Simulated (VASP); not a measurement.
# Sr (Fm-3m) in VASP: single point with LDA

Aim: the single point of Sr with LDA.

Everything below comes from runs of VASP 6.6.1. Logs are shortened: lines on timing, memory, paths and dates and some standing lists are left out, and cuts for length are marked.

## Step 1: The cell of the first run

It takes space group Fm-3m (No. 225, cubic). Conventional cell: a = 6.085 Å, b = 6.085 Å, c = 6.085 Å, α = 90.00°, β = 90.00°, γ = 90.00°. Within 5.6 Å of Sr (site symmetry m-3m) lie 12 Sr at 4.30 Å.

## Step 2: Single point, LDA, non-collinear spin, zero start, spin-orbit coupling

Contents of INCAR:

```
SYSTEM = Sr
PREC = Accurate
ENCUT = 500
EDIFF = 1E-6
ISMEAR = -1
SIGMA = 0.05
LREAL = .FALSE.
LASPH = .TRUE.
NELM = 200
ALGO = Normal
ISIF = 2
LWAVE = .FALSE.
LCHARG = .FALSE.
LNONCOLLINEAR = .TRUE.
MAGMOM = 0 0 0
LORBIT = 11
LSORBIT = .TRUE.
GGA_COMPAT = .FALSE.
LORBMOM = .TRUE.
NBANDS = 21
```

Contents of KPOINTS:

```
Automatic mesh
0
G
  8 8 8
  0 0 0
```

Contents of POSCAR:

```
Sr
1.0
    0.0000000000      3.0423500000      3.0423500000
    3.0423500000      0.0000000000      3.0423500000
    3.0423500000      3.0423500000      0.0000000000
Sr
1
Direct
    0.0000000000      0.0000000000      0.0000000000
```

Potentials or basis: VASP PAW LDA potentials, release 64 (Sr_sv).

Run with:

```console
> cat potpaw_LDA.64/Sr_sv/POTCAR > POTCAR
> mpirun -np 1 vasp_ncl > vasp.out
```

OUTCAR:

```text
SYSTEM = Sr
   PREC = Accurate
   ENCUT = 500
   EDIFF = 1E-6
   ISMEAR = -1
   LREAL = .FALSE.
   LASPH = .TRUE.
   NELM = 200
   ISIF = 2
   LNONCOLLINEAR = .TRUE.
   LORBIT = 11
   LSORBIT = .TRUE.

 ion  position               nearest neighbor table
   1  0.000  0.000  0.000-

  LATTYP: Found a face centered cubic cell.
 ALAT       =     6.0847000000

  Lattice vectors:

 A1 = (   0.0000000000,   3.0423500000,   3.0423500000)
 A2 = (   3.0423500000,   0.0000000000,   3.0423500000)
 A3 = (   3.0423500000,   3.0423500000,   0.0000000000)

Analysis of symmetry for initial positions (statically):
=====================================================================
 Subroutine PRICEL returns:
 Original cell was already a primitive cell.

 Routine SETGRP: Setting up the symmetry group for a
 face centered cubic supercell.

 Subroutine GETGRP returns: Found 48 space group operations
 (whereof 48 operations were pure point group operations)
 out of a pool of 48 trial point group operations.

The static configuration has the point symmetry O_h .

Analysis of symmetry for dynamics (positions and initial velocities):
=====================================================================
 Subroutine PRICEL returns:
 Original cell was already a primitive cell.

 Routine SETGRP: Setting up the symmetry group for a
 face centered cubic supercell.

 Subroutine GETGRP returns: Found 48 space group operations
 (whereof 48 operations were pure point group operations)
 out of a pool of 48 trial point group operations.

The dynamic configuration has the point symmetry O_h .

Analysis of structural, dynamic, and magnetic symmetry:
=====================================================================
 Subroutine PRICEL returns:
 Original cell was already a primitive cell.

 Routine SETGRP: Setting up the symmetry group for a
 face centered cubic supercell.

 Subroutine GETGRP returns: Found 48 space group operations
 (whereof 48 operations were pure point group operations)
 out of a pool of 48 trial point group operations.

The overall configuration has the point symmetry O_h .

 Subroutine INISYM returns: Found 48 space group operations
 (whereof 48 operations are pure point group operations),
 and found     1 'primitive' translations

[... 145 lines left out ...]
 cond. band min:       1.3864470294   @ k =  -0.3750   0.2500   0.1250
 fundamental gap:      0.1346989793
 Fermi energy:         1.3345230769

 k-point     1 :       0.0000    0.0000    0.0000
  band No.  band energies     occupation
      1     -35.1636      1.00000
      2     -35.1636      1.00000
      3     -17.9421      1.00000
      4     -17.9421      1.00000
      5     -16.7793      1.00000
      6     -16.7793      1.00000
[... 565 lines left out ...]
     20       6.2571      0.00000
     21       6.3209      0.00000

 [... further k-points ...]

------------------------ aborting loop because EDIFF is reached ----------------------------------------

  FORCE on cell =-STRESS in cart. coord.  units (eV):
  Direction    XX          YY          ZZ          XY          YZ          ZX
  --------------------------------------------------------------------------------------
  -------------------------------------------------------------------------------------
  Total       -0.5713652     -0.5713652     -0.5713652      0.0000000      0.0000000      0.0000000
  in kB      -16.2542455    -16.2542455    -16.2542455      0.0000000      0.0000000      0.0000000
  external PRESSURE =     -16.2542455 kB  Pullay stress =       0.0000000 kB

 VOLUME and BASIS-vectors are now :
 -----------------------------------------------------------------------------
  energy-cutoff  :      500.00
  volume of cell :       56.32
      direct lattice vectors                 reciprocal lattice vectors
     0.000000000  3.042350000  3.042350000    -0.164346640  0.164346640  0.164346640
     3.042350000  0.000000000  3.042350000     0.164346640 -0.164346640  0.164346640
     3.042350000  3.042350000  0.000000000     0.164346640  0.164346640 -0.164346640

 POSITION                                       TOTAL-FORCE (eV/Angst)
 -----------------------------------------------------------------------------------
      0.00000      0.00000      0.00000        -0.000000      0.000000     -0.000000
 -----------------------------------------------------------------------------------
    total drift:                                0.000000      0.000000      0.000000

  FREE ENERGIE OF THE ION-ELECTRON SYSTEM (eV)
  ---------------------------------------------------
  free  energy   TOTEN  =        -1.9606819836 eV

  energy  without entropy=       -1.9531262496  energy(sigma->0) =       -1.95690412

 orbital moment (x)

 # of ion     p       d       tot
 ----------------------------------------
  1        -0.000   0.000   0.000
 ----------------------------------------
           -0.000   0.000   0.000

 orbital moment (y)

 # of ion     p       d       tot
 ----------------------------------------
  1        -0.000  -0.000  -0.000
 ----------------------------------------
           -0.000  -0.000  -0.000

 orbital moment (z)

 # of ion     p       d       tot
 ----------------------------------------
  1         0.000  -0.000  -0.000
 ----------------------------------------
            0.000  -0.000  -0.000

 Spin-Orbit-Coupling matrix elements

 Ion:    1  E_soc:     -0.1983456
 l=   1
     0.0000000    -0.0330568    -0.0330568
    -0.0330568     0.0000000    -0.0330568
    -0.0330568    -0.0330568     0.0000000
 l=   2
     0.0000000     0.0000030     0.0000000     0.0000030    -0.0000037
     0.0000030     0.0000000    -0.0000028     0.0000030    -0.0000009
     0.0000000    -0.0000028     0.0000000    -0.0000028     0.0000000
     0.0000030     0.0000030    -0.0000028     0.0000000    -0.0000009
    -0.0000037    -0.0000009     0.0000000    -0.0000009     0.0000000
 l=   3
     0.0000000     0.0000000     0.0000000     0.0000000     0.0000000     0.0000000     0.0000000
     0.0000000     0.0000000     0.0000000     0.0000000     0.0000000     0.0000000     0.0000000
     0.0000000     0.0000000     0.0000000     0.0000000     0.0000000     0.0000000     0.0000000
     0.0000000     0.0000000     0.0000000     0.0000000     0.0000000     0.0000000     0.0000000
     0.0000000     0.0000000     0.0000000     0.0000000     0.0000000     0.0000000     0.0000000
     0.0000000     0.0000000     0.0000000     0.0000000     0.0000000     0.0000000     0.0000000
     0.0000000     0.0000000     0.0000000     0.0000000     0.0000000     0.0000000     0.0000000

 total charge

# of ion       s       p       d       tot
------------------------------------------
    1        2.070   5.724   0.133   7.927

 magnetization (x)

# of ion       s       p       d       tot
------------------------------------------
    1        0.000   0.000  -0.000  -0.000

 magnetization (y)

# of ion       s       p       d       tot
------------------------------------------
    1        0.000  -0.000  -0.000  -0.000

 magnetization (z)

# of ion       s       p       d       tot
------------------------------------------
    1       -0.000  -0.000   0.000  -0.000
```

OSZICAR:

```text
N       E                     dE             d eps       ncg     rms          rms(c)
DAV:   1     0.487631180819E+02    0.48763E+02   -0.43465E+03  1218   0.788E+02
DAV:   2     0.152709807728E+01   -0.47236E+02   -0.46349E+02  1505   0.192E+02
DAV:   3    -0.187365761120E+01   -0.34008E+01   -0.33754E+01  2113   0.339E+01
DAV:   4    -0.196252712139E+01   -0.88870E-01   -0.88611E-01  1607   0.463E+00
DAV:   5    -0.196462307273E+01   -0.20960E-02   -0.20956E-02  1741   0.543E-01    0.207E+01
DAV:   6    -0.196227146243E+01    0.23516E-02   -0.64250E-03  1517   0.100E+00    0.122E+01
DAV:   7    -0.196140478105E+01    0.86668E-03   -0.23585E-03  1882   0.544E-01    0.695E+00
DAV:   8    -0.196068145215E+01    0.72333E-03   -0.36027E-03  1477   0.719E-01    0.224E-01
DAV:   9    -0.196067008490E+01    0.11367E-04   -0.78122E-04  2116   0.157E-01    0.580E-02
DAV:  10    -0.196067787330E+01   -0.77884E-05   -0.10700E-05  1507   0.194E-02    0.273E-02
DAV:  11    -0.196068191190E+01   -0.40386E-05   -0.50056E-06  1445   0.226E-02    0.664E-03
DAV:  12    -0.196068198362E+01   -0.71718E-07   -0.18364E-07   972   0.300E-03
   1 F= -.19606820E+01 E0= -.19569041E+01  d E =-.755573E-02  mag=     0.0000    -0.0000     0.0000
```

Wall time 61 s (1 thread of Intel Xeon 8481C, shared host); peak memory 0.26 GiB.

What came out:

| Item | Value |
| --- | --- |
| Free energy | -1.9607 eV |
| Pressure | -1.6 GPa |
| Net moment | 0.00 μB per cell |
| Valence electrons inside the program's atomic spheres | Sr 7.93 |

Moments on the atoms (μB; x, y, z):
```
Sr  0.00 0.00 0.00
```
